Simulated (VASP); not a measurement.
Here is a VASP 6.6.1 calculation.

INCAR

```
SYSTEM = GaGe
PREC = Accurate
ENCUT = 600
EDIFF = 1E-8
ISMEAR = -1
SIGMA = 0.05
LREAL = .FALSE.
LASPH = .TRUE.
NELM = 80
ALGO = Normal
ISIF = 3
LWAVE = .FALSE.
LCHARG = .FALSE.
GGA = PS
IBRION = 6
NFREE = 2
POTIM = 0.015
NSW = 1
```

The input KPOINTS:

```
regular mesh
0
G
  6 6 6
  0 0 0
```

File POSCAR:

```
GaGe
1.0
    0.0000000000      2.8978440000      2.8978440000
    2.8978440000      0.0000000000      2.8978440000
    2.8978440000      2.8978440000      0.0000000000
Ge Ga
1 1
Direct
    0.0000000000      0.0000000000      0.0000000000
    0.2500000000      0.2500000000      0.2500000000
```

Potentials or basis: VASP PAW PBE potentials, release 64 (Ge_d, Ga_d).

Launch:

```bash
$ cat potpaw_PBE.64/Ge_d/POTCAR potpaw_PBE.64/Ga_d/POTCAR > POTCAR
$ mpirun -np 1 vasp_std > vasp.out
```

(1) Predict the elastic constants C11, C12, C44.

(2) Predict the Voigt bulk modulus.

(3) What does it give for the highest phonon frequency at Γ?

Answers

(1) 31, 52, -36 GPa.

(2) 45 GPa.

(3) 183 cm⁻¹.

Note on the elastic constants: the cell is under a tension of 2.5 GPa (a pressure of −2.5 GPa), the mean of the first three numbers on the first "in kB" line of OUTCAR. By the convention of its IBRION = 6 tables, VASP leaves the pressure out of the nine constants of the upper-left block (C11, C12, …, C33). The slopes of stress against strain, which give the moduli and decide stability, include it. So 2.5 GPa was taken from those nine, and the others, such as C44, are unchanged. That makes C11 31 GPa in place of 34, and the Voigt bulk modulus 45 GPa in place of 48.

Caveat: the cell is under stress, which shifts elastic constants; the elastic tensor has a negative eigenvalue, so either the cell is unstable as it stands or the mesh is too thin; the PAW data sets were made with another functional, which shifts forces and pressure a little.

Time and hardware: the PBEsol elastic-constant run behind this (2 atoms in its input) took 5.3 min of wall time on one MPI rank of Intel Xeon 6975P-C (Granite Rapids). The host was shared, so the time is rough.
